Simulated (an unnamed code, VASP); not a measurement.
SnBiO2 in VASP and in the unnamed code

```
CELL_PARAMETERS angstrom
3.28093 0.00000 0.00000
0.00000 5.88753 0.00000
0.00000 0.00000 4.07306
ATOMIC_POSITIONS crystal
Sn 0.50000 0.50000 0.60550
Bi 0.00000 0.00000 0.04852
O 0.00000 0.73247 0.42301
O 0.00000 0.26753 0.42301
```

Change from the starting cell: the structure that the rattled cell fell into.

Alike in both runs: functional PBE; k mesh 14 × 8 × 12; occupations gaussian, width 0.1 eV; no spin polarisation.

The unnamed code relaxed the structure, and its values are those at the end. VASP's run is a single point on that final structure, the one shown.

|  | VASP | unnamed code |
| --- | --- | --- |
| version | VASP 6.6.1 | unnamed code |
| potentials or method | VASP PAW PBE potentials, release 64 (Sn_d, Bi_d, O), cutoff 520 eV | scalar-relativistic, plane waves, PAW |
| valence electrons in the cell | 41 | 41 |

|  | VASP | unnamed code | unnamed code less VASP |
| --- | --- | --- | --- |
| gap on the k mesh at the Fermi level (eV) | none | none | - |
| pressure (GPa) | 0.1 | 0.0 | -0.12 |
| rms of the force components (eV/Å) | 0.021 | 0.002 | -0.0192 |

A gap of «none» marks a metal or a gap that the smearing closes.

Spin-orbit coupling is off throughout.

How long it took:

|  | VASP | unnamed code |
| --- | --- | --- |
| wall time | not given | 132 s |
| run on | 1 core | 1 thread |
| processor | Intel Xeon 6975P-C (Granite Rapids) | Intel Xeon 6975P-C (Granite Rapids) |
| launch command | `mpirun -np 1 vasp_std > vasp.out` | `dft run input.yaml --threads 1 --pin off --max-ram 2560MiB --backend cpu --events-out ev --progress --plain --runs-dir out` |

Each run was timed once on a host shared with other jobs, which can slow it. The unnamed code's time covers its whole relaxation, of 4 steps. The unnamed code was a development build.
